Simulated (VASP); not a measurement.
# CuO2 (Pmmm) in VASP: notebook

CuO2 is run at these levels: PBE; tasks: single point.

All numbers are computed with VASP 6.6.1; they aren't measurements. Logs are shortened: lines on timing, memory, paths and dates and some standing lists are left out, and cuts for length are marked.

### Step 1. The cell of the first run

Symmetry: Pmmm, No. 47, orthorhombic system. Conventional cell: a = 2.295 Å, b = 6.191 Å, c = 7.957 Å, α = 90.00°, β = 90.00°, γ = 90.00°. Cu (site symmetry mmm) has 2 Cu at 2.30 Å within 3.0 Å. Within 1.6 Å of O (site symmetry mm2) lie 1 O at 1.22 Å.

### Step 2. Single point, PBE

Contents of INCAR:

```
ALGO = Normal
EDIFF = 1E-7
ENCUT = 520
GGA = PE
ISIF = 2
ISMEAR = 0
LASPH = True
LCHARG = True
LELF = True
LREAL = False
LVHAR = True
LWAVE = False
NBANDS = 18
NELM = 80
PREC = Accurate
SIGMA = 0.1
```

Contents of KPOINTS:

```
k-points
0
Gamma
  18 8 6
```

Contents of POSCAR:

```
CuO2
1.0
    2.2954323790      0.0000000000      0.0000000000
    0.0000000000      6.1911203999      0.0000000000
    0.0000000000      0.0000000000      7.9571422080
Cu O
1 2
Direct
    0.0000000000      0.5000000000      0.0000000000
    0.0000000000      0.5000000000      0.4232611032
    0.0000000000      0.5000000000      0.5767388968
```

Potentials or basis: VASP PAW PBE potentials, release 64 (Cu, O).

Run with:

```bash
cat potpaw_PBE.64/Cu/POTCAR potpaw_PBE.64/O/POTCAR > POTCAR
mpirun -np 1 vasp_std > vasp.out
```

OUTCAR:

```text
EDIFF = 1E-7
   ENCUT = 520
   GGA = PE
   ISIF = 2
   ISMEAR = 0
   LASPH = True
   LREAL = False
   NELM = 80
   PREC = Accurate

 ion  position               nearest neighbor table
   1  0.000  0.500  0.000-
   2  0.000  0.500  0.423-   3 1.22
   3  0.000  0.500  0.577-   2 1.22

  LATTYP: Found a simple orthorhombic cell.
 ALAT       =     2.2954323790
 B/A-ratio  =     2.6971478038
 C/A-ratio  =     3.4665112686

  Lattice vectors:

 A1 = (   2.2954323790,   0.0000000000,   0.0000000000)
 A2 = (   0.0000000000,   6.1911203999,   0.0000000000)
 A3 = (   0.0000000000,   0.0000000000,   7.9571422080)

Analysis of symmetry for initial positions (statically):
=====================================================================
 Subroutine PRICEL returns:
 Original cell was already a primitive cell.

 Routine SETGRP: Setting up the symmetry group for a
 simple orthorhombic supercell.

 Subroutine GETGRP returns: Found  8 space group operations
 (whereof  8 operations were pure point group operations)
 out of a pool of  8 trial point group operations.

The static configuration has the point symmetry D_2h.

Analysis of symmetry for dynamics (positions and initial velocities):
=====================================================================
 Subroutine PRICEL returns:
 Original cell was already a primitive cell.

 Routine SETGRP: Setting up the symmetry group for a
 simple orthorhombic supercell.

 Subroutine GETGRP returns: Found  8 space group operations
 (whereof  8 operations were pure point group operations)
 out of a pool of  8 trial point group operations.

The dynamic configuration has the point symmetry D_2h.

 Subroutine INISYM returns: Found  8 space group operations
 (whereof  8 operations are pure point group operations),
 and found     1 'primitive' translations

----------------------------------------------------------------------------------------

                                     Primitive cell

  volume of cell :     113.0813

  direct lattice vectors                    reciprocal lattice vectors
     2.295432379  0.000000000  0.000000000     0.435647771  0.000000000  0.000000000
     0.000000000  6.191120400  0.000000000     0.000000000  0.161521653  0.000000000
     0.000000000  0.000000000  7.957142208     0.000000000  0.000000000  0.125673260

  length of vectors
     2.295432379  6.191120400  7.957142208     0.435647771  0.161521653  0.125673260

  position of ions in fractional coordinates (direct lattice)
     0.000000000  0.500000000  0.000000000
     0.000000000  0.500000000  0.423261103
     0.000000000  0.500000000  0.576738897

  ion indices of the primitive-cell ions
   primitive index   ion index
                 1           1
                 2           2
                 3           3

----------------------------------------------------------------------------------------

 KPOINTS: k-points

Automatic generation of k-mesh.
 Grid dimensions read from file:
 generate k-points for:   18    8    6

 Generating k-lattice:

  Cartesian coordinates                     Fractional coordinates (reciprocal lattice)
     0.024202654  0.000000000  0.000000000     0.055555556  0.000000000  0.000000000
     0.000000000  0.020190207  0.000000000     0.000000000  0.125000000  0.000000000
     0.000000000  0.000000000  0.020945543     0.000000000  0.000000000  0.166666667

  Length of vectors
     0.024202654  0.020190207  0.020945543

  Shift w.r.t. Gamma in fractional coordinates (k-lattice)
     0.000000000  0.000000000  0.000000000

 Subroutine IBZKPT returns following result:
 ===========================================

 Found    200 irreducible k-points:

 Following reciprocal coordinates:
            Coordinates               Weight
  0.000000  0.000000  0.000000      1.000000
  0.055556  0.000000  0.000000      2.000000
  0.111111  0.000000  0.000000      2.000000
  0.166667  0.000000  0.000000      2.000000
  0.222222  0.000000  0.000000      2.000000
  0.277778  0.000000  0.000000      2.000000
[... 16 lines left out ...]
  0.111111  0.250000  0.000000      4.000000
  0.166667  0.250000  0.000000      4.000000
 [... further k-points ...]
   k-points           NKPTS =    200   k-points in BZ     NKDIM =    200   number of bands    NBANDS=     18
   number of dos      NEDOS =    301   number of ions     NIONS =      3
   total plane-waves  NPLWV =  51840
   dimension x,y,z NGX =    18 NGY =   48 NGZ =   60
   dimension x,y,z NGXF=    36 NGYF=   96 NGZF=  120
   ions per type =               1   2
   NGX,Y,Z   is equivalent  to a cutoff of  13.04, 12.89, 12.54 a.u.
   NGXF,Y,Z  is equivalent  to a cutoff of  26.07, 25.78, 25.07 a.u.
 SYSTEM =  unknown system
   PREC   = accura    normal or accurate (medium, high low for compatibility)
   ISTART =      0    job   : 0-new  1-cont  2-samecut
   ICHARG =      2    charge: 1-file 2-atom 10-const
   ISPIN  =      1    spin polarized calculation?
   LNONCOLLINEAR =      F non collinear calculations
   LSORBIT =      F    spin-orbit coupling
   LASPH  =      T    aspherical Exc in radial PAW
   ENCUT  =  520.0 eV  38.22 Ry    6.18 a.u.   4.27 11.51 14.80*2*pi/ulx,y,z
   NELM   =     80;   NELMIN=  2; NELMDL= -5     # of ELM steps
   EDIFF  = 0.1E-06   stopping-criterion for ELM
   LREAL  =      F    real-space projection
   EDIFFG = 0.1E-05   stopping-criterion for IOM
   NSW    =      0    number of steps for IOM
   IBRION =     -1    ionic relax: 0-MD 1-quasi-New 2-CG
   NFREE  =      0    steps in history (QN), initial steepest desc. (CG)
   ISIF   =      2    stress and relaxation
   ISYM   =      2    0-nonsym 1-usesym 2-fastsym
   POTIM  = 0.5000    time-step for ionic-motion
   TEBEG  =    0.0;   TEEND  =   0.0 temperature during run
   PSTRESS=    0.0 pullay stress
   NELECT =      23.0000    total number of electrons
   NUPDOWN=      -1.0000    fix difference up-down
   EMIN   =  10.00;   EMAX   =-10.00  energy-range for DOS
   EFERMI =   0.00;   METHOD = LEGACY
   ISMEAR =     0;   SIGMA  =   0.10  broadening in eV -4-tet -1-fermi 0-gaus
   EFERMI_NEDOS =   21; number of points for ismear=-14 and -15
   IALGO  =     38    algorithm
   IMIX   =      4    mixing-type and parameters
     AMIX     =   0.40;   BMIX     =  1.00
     AMIX_MAG =   1.60;   BMIX_MAG =  1.00
  volume/ion in A,a.u.               =      37.69       254.37
  Fermi-wavevector in a.u.,A,eV,Ry     =   0.962765  1.819363 12.611475  0.926917
  Thomas-Fermi vector in A             =   2.092253
   LORBIT       =      0    0 simple, 1 ext, 2 COOP (PROOUT), +10 PAW based schemes
   GGA     = PE    functional components
   LHFCALC =     F    Hartree Fock is set to
   AEXX    =    0.0000 exact exchange contribution
   IVDW    =     0    specifies the selected vdW correction
   LEPSILON=     F    determine dielectric tensor
   LRPA    =     F    only Hartree local field effects (RPA)
 non-spin polarized calculation
 Gauss-broadening in eV      SIGMA  =   0.10
  energy-cutoff  :      520.00
  volume of cell :      113.08
 maximum number of plane-waves:      3091
 NGX is ok and might be reduce to    18

 number of electron      23.0000006 magnetization

 Free energy of the ion-electron system (eV)
  ---------------------------------------------------
  ext. energy  EPLUGINS =         0.00000000
  ---------------------------------------------------
  free energy    TOTEN  =       -11.26603927 eV

  energy without entropy =      -11.25006217  energy(sigma->0) =      -11.25805072

 E-fermi :  -2.9898     XC(G=0):  -5.0437

 val. band max:       -3.0442379784   @ k =   0.0000   0.0000   0.5000
 cond. band min:      -2.9714394867   @ k =   0.2778   0.5000   0.5000
 fundamental gap:      0.0727984917
 Fermi energy:        -2.9898182586

 k-point     1 :       0.0000    0.0000    0.0000
  band No.  band energies     occupation
      1     -29.9189      2.00000
      2     -17.5991      2.00000
      3     -10.7595      2.00000
      4     -10.2559      2.00000
      5      -7.2632      2.00000
      6      -6.2291      2.00000
[... 10 lines left out ...]
     17       4.1658      0.00000
     18       5.1808      0.00000

 k-point     2 :       0.0556    0.0000    0.0000
  band No.  band energies     occupation
      1     -29.8932      2.00000
      2     -17.5652      2.00000
      3     -10.7462      2.00000
      4     -10.2273      2.00000
      5      -7.4074      2.00000
      6      -6.1244      2.00000
[... 10 lines left out ...]
     17       4.2499      0.00000
     18       5.2729      0.00000

 k-point     3 :       0.1111    0.0000    0.0000
  band No.  band energies     occupation
      1     -29.8189      2.00000
      2     -17.4660      2.00000
      3     -10.7116      2.00000
      4     -10.1444      2.00000
      5      -7.8061      2.00000
      6      -5.8157      2.00000
[... 10 lines left out ...]
     17       4.5016      0.00000
     18       5.5455      0.00000

 k-point     4 :       0.1667    0.0000    0.0000
  band No.  band energies     occupation
      1     -29.7026      2.00000
      2     -17.3088      2.00000
      3     -10.6739      2.00000
      4     -10.0148      2.00000
      5      -8.3694      2.00000
      6      -5.3221      2.00000
[... 375 lines left out ...]
      4     -10.2295      2.00000
      5      -7.4074      2.00000
      6      -6.1186      2.00000
[... 10 lines left out ...]
     17       4.4347      0.00000
     18       5.0159      0.00000

 k-point    23 :       0.1111    0.2500    0.0000
  band No.  band energies     occupation
      1     -29.8188      2.00000
      2     -17.4659      2.00000
      3     -10.7112      2.00000
      4     -10.1465      2.00000
      5      -7.8061      2.00000
      6      -5.8103      2.00000
[... 10 lines left out ...]
     17       4.6839      0.00000
     18       5.2643      0.00000

 k-point    24 :       0.1667    0.2500    0.0000
  band No.  band energies     occupation
      1     -29.7025      2.00000
      2     -17.3088      2.00000
      3     -10.6735      2.00000
      4     -10.0166      2.00000
      5      -8.3694      2.00000
      6      -5.3177      2.00000
[... 10 lines left out ...]
     17       5.0973      0.00000
     18       5.6717      0.00000

 [... further k-points ...]
[... 5 lines left out ...]
  --------------------------------------------------------------------------------------
  -------------------------------------------------------------------------------------
  Total       -0.0208892     -0.1196251      1.2928353      0.0000000      0.0000000      0.0000000
  in kB       -0.2959654     -1.6948925     18.3173616      0.0000000      0.0000000      0.0000000
  external PRESSURE =       5.4421679 kB  Pullay stress =       0.0000000 kB

 VOLUME and BASIS-vectors are now :
 -----------------------------------------------------------------------------
  energy-cutoff  :      520.00
  volume of cell :      113.08
      direct lattice vectors                 reciprocal lattice vectors
     2.295432379  0.000000000  0.000000000     0.435647771  0.000000000  0.000000000
     0.000000000  6.191120400  0.000000000     0.000000000  0.161521653  0.000000000
     0.000000000  0.000000000  7.957142208     0.000000000  0.000000000  0.125673260

 POSITION                                       TOTAL-FORCE (eV/Angst)
 -----------------------------------------------------------------------------------
      0.00000      3.09556      0.00000         0.000000      0.000000      0.000000
      0.00000      3.09556      3.36795         0.000000      0.000000     -1.142177
      0.00000      3.09556      4.58919         0.000000      0.000000      1.142177
 -----------------------------------------------------------------------------------
    total drift:                               -0.000000      0.000000      0.000000

  FREE ENERGIE OF THE ION-ELECTRON SYSTEM (eV)
  ---------------------------------------------------
  free  energy   TOTEN  =       -11.2660392676 eV

  energy  without entropy=      -11.2500621650  energy(sigma->0) =      -11.25805072
```

It took 7.7 min on 1 thread of Intel Xeon Platinum 8375C at 2.90GHz (Ice Lake), shared host; peak memory 0.5 GiB.

What came out:

* Free energy: -11.2660 eV
* Pressure: 0.5 GPa
* Largest force: 1.142 eV/Å
* Band gap on the k mesh: zero (an odd number of electrons rules out a gap without spin polarisation)

Forces in eV/Å, atoms in the order of the input:
```
Cu   0.000  0.000  0.000
O    0.000  0.000 -1.142
O    0.000  0.000  1.142
```

Stress tensor (GPa, compression positive):
```
-0.03  0.00  0.00
 0.00 -0.17  0.00
 0.00  0.00  1.83
```

Caveat: the standard files for N, O and F lose accuracy on very short bonds; an odd number of electrons without spin polarisation forces a metal; a magnetic or distorted state may lie lower; semilocal functionals often make such compounds metallic where correlation or magnetic order opens a gap, which also shifts bond lengths.

### Step 3. Single point, PBE

INCAR: that of step 2 with these lines changed.

```diff
@@ -1,2 +1,2 @@
-ALGO = Normal
+ALGO = Fast
 EDIFF = 1E-7
```

KPOINTS is that of step 2.

POSCAR is that of step 2.

Potentials or basis: VASP PAW PBE potentials, release 64 (Cu, O).

Run with:

```bash
cat potpaw_PBE.64/Cu/POTCAR potpaw_PBE.64/O/POTCAR > POTCAR
mpirun -np 1 vasp_std > vasp.out
```

It took 16 min on 1 thread of Oxide Virtual Turin-like, shared host; peak memory 0.48 GiB.

Results (log left out):

```yaml
Free_energy: -11.2660 eV
Pressure: 0.5 GPa
Largest_force: 1.142 eV/Å
Band_gap_on_the_k_mesh: zero (an odd number of electrons rules out a gap without spin polarisation)
```

Forces on the atoms (eV/Å):
```
Cu   0.000  0.000  0.000
O    0.000  0.000 -1.142
O    0.000  0.000  1.142
```

Stress tensor (GPa, compression positive):
```
-0.03  0.00  0.00
 0.00 -0.17  0.00
 0.00  0.00  1.83
```

Levels at points of the mesh, in eV from the Fermi level:
```tsv
k point	band 8	band 9	band 10	band 11	band 12	band 13	band 14	band 15
(0.00, 0.00, 0.00)	-0.85	-0.79	-0.45	-0.06	-0.05	1.96	3.28	3.63
(0.50, 0.00, 0.00)	-1.62	-0.45	-0.45	-0.10	0.41	4.20	7.09	9.08
(0.00, 0.50, 0.00)	-0.86	-0.79	-0.45	-0.06	-0.05	1.96	2.73	3.43
(0.50, 0.50, 0.00)	-1.62	-0.46	-0.45	-0.10	0.41	4.24	7.24	9.13
(0.00, 0.00, 0.50)	-0.82	-0.82	-0.49	-0.06	-0.05	1.96	3.58	3.69
(0.50, 0.00, 0.50)	-1.69	-0.45	-0.45	-0.11	0.41	4.23	6.94	10.30
(0.00, 0.50, 0.50)	-0.82	-0.81	-0.50	-0.06	-0.05	1.96	2.82	3.84
(0.50, 0.50, 0.50)	-1.69	-0.45	-0.45	-0.11	0.40	4.26	7.07	9.67
```

Caveat: the standard files for N, O and F lose accuracy on very short bonds; an odd number of electrons without spin polarisation forces a metal; a magnetic or distorted state may lie lower; semilocal functionals often make such compounds metallic where correlation or magnetic order opens a gap, which also shifts bond lengths. With open d or f shells a metallic result of PBE can be an artefact of self-interaction; +U or a hybrid may open a gap.

The gap in the log of VASP goes by the Fermi energy; the results here count the filled bands.